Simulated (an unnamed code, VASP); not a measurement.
**One calculation of Sr2TeS, two programs**

Contents of INCAR:

```
PREC = Accurate ; ENCUT = 500
EDIFF = 1E-6 ; ISMEAR = 0
SIGMA = 0.01 ; LREAL = False
LASPH = True ; NELM = 120
ALGO = Normal ; ISIF = 2
LWAVE = False ; LCHARG = True
GGA = PS ; LELF = True
LVHAR = True ; NBANDS = 24
GGA_COMPAT = False
```

Contents of KPOINTS:

```
regular mesh
0
Gamma
  4 4 2
```

The input POSCAR:

```
Sr2TeS
1.0
    4.5333613764      0.0000000000      0.0000000000
    0.0000000000      4.5333613764      0.0000000000
    0.0000000000      0.0000000000      6.4137235356
S Sr Te
1 2 1
Direct
    0.0000000000      0.0000000000      0.0000000000
    0.0000000000      0.0000000000      0.5000000000
    0.5000000000      0.5000000000      0.0000000000
    0.5000000000      0.5000000000      0.5000000000
```

Input for the unnamed code:

```yaml
crystal:
  lattice:
    - [4.5333613764, 0.0, 0.0]
    - [0.0, 4.5333613764, 0.0]
    - [0.0, 0.0, 6.4137235356]
  atoms:
    - { symbol: S, position: [0.0, 0.0, 0.0] }
    - { symbol: Sr, position: [0.0, 0.0, 0.5] }
    - { symbol: Te, position: [0.5, 0.5, 0.5] }
    - { symbol: Sr, position: [0.5, 0.5, 0.0] }
kpoints:
  mp_grid: { grid: [4, 4, 2] }
hamiltonian:
  xc: pbesol
scf:
  occupations: { method: fixed }
output:
  optics:
    e_range: [0.5, 15]
    de: 0.1
    sigma: 0.4
    scissors: 1.0
    scheme: gaussian
    bands: auto
    kdotp_interpolation: "off"
  write_density: true
  write_potential: true
  elf: true
  volumetric_format: npy
```

Alike in both runs: task single point; functional PBEsol; k mesh 4 × 4 × 2; no spin polarisation.

|  | VASP | unnamed code |
| --- | --- | --- |
| version | VASP 6.6.1 | unnamed code |
| potentials or method | VASP PAW PBE potentials, release 64 (S, Sr_sv, Te) | plane waves, PAW |
| plane-wave cutoff (eV) | 500 | 420 |
| occupations | gaussian, width 0.01 eV | fixed |
| valence electrons in the cell | 32 | 42 |

The unnamed code gave:

```
gap on the k mesh at the Fermi level (eV) : 1.86
```

Q: What did VASP give for the same quantities?

A: gap on the k mesh at the Fermi level (eV): 1.84.

VASP's potentials were made for PBE, not for PBEsol. VASP's potentials hold 32 valence electrons a cell and the unnamed code's 42, so a difference there can come from the potentials and not from the codes.

The k mesh is coarse, so the values compare programs but aren't converged. Spin-orbit coupling is off throughout.

Cost of the runs:

|  | unnamed code | VASP |
| --- | --- | --- |
| wall time | 10 s | not given |
| run on | 4 threads | 1 core |
| processor | Arm Neoverse N1 | Intel Xeon 8259CL |
| launch command | `dft run input.yaml --threads 4 --pin off --max-ram 3686MiB --backend cpu --events-out ev --progress --plain --runs-dir out` | `mpirun -np 1 vasp_std > vasp.out` |

Each time is that of a single run on a shared host, so it is rough. A run may also have computed things that aren't shown. The unnamed code was a development build.
